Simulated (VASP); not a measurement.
# Si2Bi in VASP: a series of runs

Runs on Si2Bi. Level: PBE. Tasks: single point.

Program: VASP 6.6.1. These are calculated values, not measurements. Logs are shortened: lines on timing, memory, paths and dates and some standing lists are left out, and cuts for length are marked.

## Step 1: The cell of the first run

The structure is orthorhombic, space group Cmcm (No. 63). Conventional cell: a = 11.006 Å, b = 4.851 Å, c = 4.862 Å, α = 90.00°, β = 90.00°, γ = 90.00°. Within 3.5 Å of Si (site symmetry m) lie 8 Si at 2.48 to 3.44 Å and 5 Bi at 3.00 to 3.49 Å. Bi (site symmetry m2m) has 10 Si at 3.00 to 3.49 Å and 4 Bi at 3.43 to 3.44 Å within 4.0 Å.

The cell was generated, and may not be a known phase.

## Step 2: Single point, PBE

INCAR

```
SYSTEM = Si2Bi
ALGO     = Fast           ! electronic algorithm
EDIFF    = 1E-7           ! SCF threshold, eV
ENCUT    = 520            ! plane-wave cutoff, eV
GGA      = PE             ! functional
ISIF     = 2              ! what is computed and relaxed
ISMEAR   = 0              ! smearing method
LASPH    = .TRUE.         ! aspherical terms in the spheres
LCHARG   = .FALSE.        ! write CHGCAR
LREAL    = .FALSE.        ! projectors in reciprocal space
LWAVE    = .FALSE.        ! write WAVECAR
NBANDS   = 32             ! bands
NELM     = 60             ! most SCF steps
PREC     = Accurate       ! precision mode
SIGMA    = 0.1            ! smearing width, eV
```

KPOINTS

```
k-points
0
G
  4 4 4
  0 0 0
```

POSCAR

```
Si2Bi
1.0
    5.5027608598     -2.4255432394      0.0000000000
    5.5027608598      2.4255432394      0.0000000000
    0.0000000000      0.0000000000      4.8621861598
Si Bi
4 2
Direct
    0.4785983218      0.9755006953      0.7500000000
    0.0244993047      0.5214016782      0.7500000000
    0.9755006953      0.4785983218      0.2500000000
    0.5214016782      0.0244993047      0.2500000000
    0.7512587713      0.2487412287      0.7500000000
    0.2487412287      0.7512587713      0.2500000000
```

Potentials or basis: VASP PAW PBE potentials, release 64 (Si, Bi_d).

Launch:

```bash
$ cat potpaw_PBE.64/Si/POTCAR potpaw_PBE.64/Bi_d/POTCAR > POTCAR
$ mpirun -np 1 vasp_std > vasp.out
```

OUTCAR:

```text
SYSTEM = Si2Bi
   EDIFF = 1E-7
   ENCUT = 520
   GGA = PE
   ISIF = 2
   ISMEAR = 0
   LASPH = .TRUE.
   LREAL = .FALSE.
   NELM = 60
   PREC = Accurate

 ion  position               nearest neighbor table
   1  0.479  0.976  0.750-   2 2.48   2 2.48   4 2.48   4 2.48   5 3.00   5 3.48   5 3.48   6 3.49
                             6 3.49
   2  0.024  0.521  0.750-   1 2.48   1 2.48   3 2.48   3 2.48   5 3.00   5 3.48   5 3.48   6 3.49
                             6 3.49
   3  0.976  0.479  0.250-   4 2.48   4 2.48   2 2.48   2 2.48   6 3.00   6 3.48   6 3.48   5 3.49
                             5 3.49
   4  0.521  0.024  0.250-   3 2.48   3 2.48   1 2.48   1 2.48   6 3.00   6 3.48   6 3.48   5 3.49
                             5 3.49
   5  0.751  0.249  0.750-   1 3.00   2 3.00   6 3.43   6 3.43   6 3.44   6 3.44   1 3.48   2 3.48
                             2 3.48   1 3.48   3 3.49   3 3.49   4 3.49   4 3.49
   6  0.249  0.751  0.250-   3 3.00   4 3.00   5 3.43   5 3.43   5 3.44   5 3.44   3 3.48   4 3.48
                             3 3.48   4 3.48   2 3.49   2 3.49   1 3.49   1 3.49

  LATTYP: Found a base centered orthorhombic cell.
 ALAT       =     4.8510864788
 B/A-ratio  =     2.2686715167
 C/A-ratio  =     1.0022880815

  Lattice vectors:

 A1 = (  -5.5027608598,  -2.4255432394,   0.0000000000)
 A2 = (   5.5027608598,  -2.4255432394,   0.0000000000)
 A3 = (   0.0000000000,   0.0000000000,   4.8621861598)

Analysis of symmetry for initial positions (statically):
=====================================================================
 Subroutine PRICEL returns:
 Original cell was already a primitive cell.

 Routine SETGRP: Setting up the symmetry group for a
 base centered orthorhombic supercell.

 Subroutine GETGRP returns: Found  8 space group operations
 (whereof  4 operations were pure point group operations)
 out of a pool of  8 trial point group operations.

The static configuration has the point symmetry C_2h.
 The point group associated with its full space group is D_2h.

Analysis of symmetry for dynamics (positions and initial velocities):
=====================================================================
 Subroutine PRICEL returns:
 Original cell was already a primitive cell.

 Routine SETGRP: Setting up the symmetry group for a
 base centered orthorhombic supercell.

 Subroutine GETGRP returns: Found  8 space group operations
 (whereof  4 operations were pure point group operations)
 out of a pool of  8 trial point group operations.

The dynamic configuration has the point symmetry C_2h.
 The point group associated with its full space group is D_2h.

 Subroutine INISYM returns: Found  8 space group operations
 (whereof  4 operations are pure point group operations),
 and found     1 'primitive' translations

----------------------------------------------------------------------------------------

                                     Primitive cell

  volume of cell :     129.7930

  direct lattice vectors                    reciprocal lattice vectors
     5.502760860 -2.425543239  0.000000000     0.090863480 -0.206139388  0.000000000
     5.502760860  2.425543239  0.000000000     0.090863480  0.206139388  0.000000000
     0.000000000  0.000000000  4.862186160     0.000000000  0.000000000  0.205668801

  length of vectors
     6.013620963  6.013620963  4.862186160     0.225276762  0.225276762  0.205668801

  position of ions in fractional coordinates (direct lattice)
     0.478598322  0.975500695  0.750000000
     0.024499305  0.521401678  0.750000000
     0.975500695  0.478598322  0.250000000
     0.521401678  0.024499305  0.250000000
     0.751258771  0.248741229  0.750000000
     0.248741229  0.751258771  0.250000000

  ion indices of the primitive-cell ions
   primitive index   ion index
                 1           1
                 2           2
                 3           3
                 4           4
                 5           5
                 6           6

----------------------------------------------------------------------------------------

 KPOINTS: k-points

Automatic generation of k-mesh.
 Grid dimensions read from file:
 generate k-points for:    4    4    4

 Generating k-lattice:

  Cartesian coordinates                     Fractional coordinates (reciprocal lattice)
     0.022715870 -0.051534847  0.000000000     0.250000000 -0.000000000  0.000000000
     0.022715870  0.051534847  0.000000000    -0.000000000  0.250000000  0.000000000
     0.000000000  0.000000000  0.051417200     0.000000000  0.000000000  0.250000000

  Length of vectors
     0.056319190  0.056319190  0.051417200

  Shift w.r.t. Gamma in fractional coordinates (k-lattice)
     0.000000000  0.000000000  0.000000000

 Subroutine IBZKPT returns following result:
 ===========================================

 Found     21 irreducible k-points:

 Following reciprocal coordinates:
            Coordinates               Weight
  0.000000  0.000000  0.000000      1.000000
  0.250000  0.000000  0.000000      4.000000
  0.500000  0.000000  0.000000      2.000000
  0.250000  0.250000  0.000000      2.000000
  0.500000  0.250000  0.000000      4.000000
 -0.250000  0.250000  0.000000      2.000000
[... 13 lines left out ...]
 -0.250000  0.250000  0.500000      2.000000
  0.500000  0.500000  0.500000      1.000000
   k-points           NKPTS =     21   k-points in BZ     NKDIM =     21   number of bands    NBANDS=     32
   number of dos      NEDOS =    301   number of ions     NIONS =      6
   total plane-waves  NPLWV =  82944
   dimension x,y,z NGX =    48 NGY =   48 NGZ =   36
   dimension x,y,z NGXF=    96 NGYF=   96 NGZF=   72
   ions per type =               4   2
   NGX,Y,Z   is equivalent  to a cutoff of  13.27, 13.27, 12.31 a.u.
   NGXF,Y,Z  is equivalent  to a cutoff of  26.54, 26.54, 24.62 a.u.
 SYSTEM =  Si2Bi
   PREC   = accura    normal or accurate (medium, high low for compatibility)
   ISTART =      0    job   : 0-new  1-cont  2-samecut
   ICHARG =      2    charge: 1-file 2-atom 10-const
   ISPIN  =      1    spin polarized calculation?
   LNONCOLLINEAR =      F non collinear calculations
   LSORBIT =      F    spin-orbit coupling
   LASPH  =      T    aspherical Exc in radial PAW
   ENCUT  =  520.0 eV  38.22 Ry    6.18 a.u.  11.18 11.18  9.04*2*pi/ulx,y,z
   NELM   =     60;   NELMIN=  2; NELMDL= -5     # of ELM steps
   EDIFF  = 0.1E-06   stopping-criterion for ELM
   LREAL  =      F    real-space projection
   EDIFFG = 0.1E-05   stopping-criterion for IOM
   NSW    =      0    number of steps for IOM
   IBRION =     -1    ionic relax: 0-MD 1-quasi-New 2-CG
   NFREE  =      0    steps in history (QN), initial steepest desc. (CG)
   ISIF   =      2    stress and relaxation
   ISYM   =      2    0-nonsym 1-usesym 2-fastsym
   POTIM  = 0.5000    time-step for ionic-motion
   TEBEG  =    0.0;   TEEND  =   0.0 temperature during run
   PSTRESS=    0.0 pullay stress
   NELECT =      46.0000    total number of electrons
   NUPDOWN=      -1.0000    fix difference up-down
   EMIN   =  10.00;   EMAX   =-10.00  energy-range for DOS
   EFERMI =   0.00;   METHOD = LEGACY
   ISMEAR =     0;   SIGMA  =   0.10  broadening in eV -4-tet -1-fermi 0-gaus
   EFERMI_NEDOS =   21; number of points for ismear=-14 and -15
   IALGO  =     68    algorithm
   IMIX   =      4    mixing-type and parameters
     AMIX     =   0.40;   BMIX     =  1.00
     AMIX_MAG =   1.60;   BMIX_MAG =  1.00
  volume/ion in A,a.u.               =      21.63       145.98
  Fermi-wavevector in a.u.,A,eV,Ry     =   1.158538  2.189320 18.261886  1.342211
  Thomas-Fermi vector in A             =   2.295139
   LORBIT       =      0    0 simple, 1 ext, 2 COOP (PROOUT), +10 PAW based schemes
   GGA     = PE    functional components
   LHFCALC =     F    Hartree Fock is set to
   AEXX    =    0.0000 exact exchange contribution
   IVDW    =     0    specifies the selected vdW correction
   LEPSILON=     F    determine dielectric tensor
   LRPA    =     F    only Hartree local field effects (RPA)
 non-spin polarized calculation
 RMM-DIIS sequential band-by-band and
 Gauss-broadening in eV      SIGMA  =   0.10
  energy-cutoff  :      520.00
  volume of cell :      129.79
 maximum number of plane-waves:      3516
 NGX is ok and might be reduce to    48

 number of electron      46.0000003 magnetization

 Free energy of the ion-electron system (eV)
  ---------------------------------------------------
  ext. energy  EPLUGINS =         0.00000000
  ---------------------------------------------------
  free energy    TOTEN  =       -27.23657976 eV

  energy without entropy =      -27.23265402  energy(sigma->0) =      -27.23461689

 E-fermi :   8.0247     XC(G=0): -10.3764

 val. band max:        7.9476497509   @ k =   0.2500   0.0000   0.0000
 cond. band min:       8.0823301383   @ k =   0.5000   0.5000   0.0000
 fundamental gap:      0.1346803875
 Fermi energy:         8.0247429914

 k-point     1 :       0.0000    0.0000    0.0000
  band No.  band energies     occupation
      1     -15.1693      2.00000
      2     -15.0854      2.00000
      3     -15.0724      2.00000
      4     -15.0354      2.00000
      5     -15.0304      2.00000
      6     -14.9857      2.00000
[... 24 lines left out ...]
     31      12.2493      0.00000
     32      13.4620      0.00000

 k-point     2 :       0.2500    0.0000    0.0000
  band No.  band energies     occupation
      1     -15.1328      2.00000
      2     -15.0683      2.00000
      3     -15.0576      2.00000
      4     -15.0281      2.00000
      5     -15.0238      2.00000
      6     -14.9930      2.00000
[... 24 lines left out ...]
     31      12.5153      0.00000
     32      12.9590      0.00000
[... 628 lines left out ...]
     31      12.5441      0.00000
     32      12.5498      0.00000

 k-point    21 :       0.5000    0.5000    0.5000
  band No.  band energies     occupation
      1     -15.0426      2.00000
      2     -15.0426      2.00000
      3     -15.0285      2.00000
      4     -15.0285      2.00000
      5     -15.0222      2.00000
      6     -15.0222      2.00000
[... 24 lines left out ...]
     31      11.7180      0.00000
     32      11.7180      0.00000

------------------------ aborting loop because EDIFF is reached ----------------------------------------

  FORCE on cell =-STRESS in cart. coord.  units (eV):
  Direction    XX          YY          ZZ          XY          YZ          ZX
  --------------------------------------------------------------------------------------
  -------------------------------------------------------------------------------------
  Total        0.0706195     -0.0640973     -0.2162991      0.0000000      0.0000000      0.0000000
  in kB        0.8717335     -0.7912233     -2.6700172      0.0000000      0.0000000      0.0000000
  external PRESSURE =      -0.8631690 kB  Pullay stress =       0.0000000 kB

 VOLUME and BASIS-vectors are now :
 -----------------------------------------------------------------------------
  energy-cutoff  :      520.00
  volume of cell :      129.79
      direct lattice vectors                 reciprocal lattice vectors
     5.502760860 -2.425543239  0.000000000     0.090863480 -0.206139388  0.000000000
     5.502760860  2.425543239  0.000000000     0.090863480  0.206139388  0.000000000
     0.000000000  0.000000000  4.862186160     0.000000000  0.000000000  0.205668801

 POSITION                                       TOTAL-FORCE (eV/Angst)
 -----------------------------------------------------------------------------------
      8.00156      1.20526      3.64664         0.013575      0.009013      0.000000
      3.00396      1.20526      3.64664        -0.013575      0.009013     -0.000000
      8.00156     -1.20526      1.21555         0.013575     -0.009013      0.000000
      3.00396     -1.20526      1.21555        -0.013575     -0.009013     -0.000000
      5.50276     -1.21888      3.64664        -0.000000      0.007974     -0.000000
      5.50276      1.21888      1.21555        -0.000000     -0.007974     -0.000000
 -----------------------------------------------------------------------------------
    total drift:                               -0.000000     -0.000000      0.000000

  FREE ENERGIE OF THE ION-ELECTRON SYSTEM (eV)
  ---------------------------------------------------
  free  energy   TOTEN  =       -27.2365797569 eV

  energy  without entropy=      -27.2326540203  energy(sigma->0) =      -27.23461689
```

It took 3.3 min on 1 thread of Oxide Virtual Turin-like, shared host; peak memory 0.27 GiB.

What came out:

| Property | Result |
| --- | --- |
| Free energy | -27.2366 eV |
| Pressure | -0.1 GPa |
| Largest force | 0.016 eV/Å |
| Band gap on the k mesh | zero (bands 23 and 24 overlap by 2.45 eV) |

Forces on the atoms (eV/Å):
```
Si   0.014  0.009  0.000
Si  -0.014  0.009  0.000
Si   0.014 -0.009  0.000
Si  -0.014 -0.009  0.000
Bi   0.000  0.008  0.000
Bi   0.000 -0.008  0.000
```

Stress tensor (GPa, compression positive):
```
 0.09  0.00  0.00
 0.00 -0.08  0.00
 0.00  0.00 -0.27
```

Caveat: spin-orbit coupling is left out, which moves the levels of the heavy elements.

[end of part 1 of 2]

The gap in the log of VASP goes by the Fermi energy; the results here count the filled bands.